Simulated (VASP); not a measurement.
A run of VASP 6.6.1:

Contents of INCAR:

```
SYSTEM = Fe
  ALGO = Normal
  EDIFF = 1E-6
  ENCUT = 600
  GGA = RP
  GGA_COMPAT = .FALSE.
  ISIF = 2
  ISMEAR = -1
  ISPIN = 2
  LASPH = .TRUE.
  LCHARG = .TRUE.
  LELF = .TRUE.
  LMAXMIX = 4
  LORBIT = 11
  LREAL = .FALSE.
  LVHAR = .TRUE.
  LWAVE = .FALSE.
  MAGMOM = 2.007 -2.007
  NBANDS = 19
  NELM = 200
  PREC = Accurate
  SIGMA = 0.05
```

KPOINTS

```
k-points
0
G
  16 16 15
  0 0 0
```

File POSCAR:

```
Fe
1.0
   -2.8726093504      2.9466372692      1.1780593062
    2.9466372692     -2.8726093504      1.1780593062
    1.5363669885      1.5363669885     -1.0424770372
Fe
2
Direct
    0.0021231247      0.9978768753      1.0000000000
    0.7478768753      0.2521231247      0.5000000000
```

Potentials or basis: VASP PAW PBE potentials, release 64 (Fe).

Run with:

```console
$ cat potpaw_PBE.64/Fe/POTCAR > POTCAR
$ mpirun -np 1 vasp_std > vasp.out
```

Hardware: 1 thread of Intel Xeon 8259CL, with other jobs on the host.

Question: Estimate the wall time of this run.

Answer: Wall time 33 min on 1 thread of Intel Xeon 8259CL, with other jobs on the host, peak memory 0.77 GiB. Counts: scf iterations 15, k points 1025.
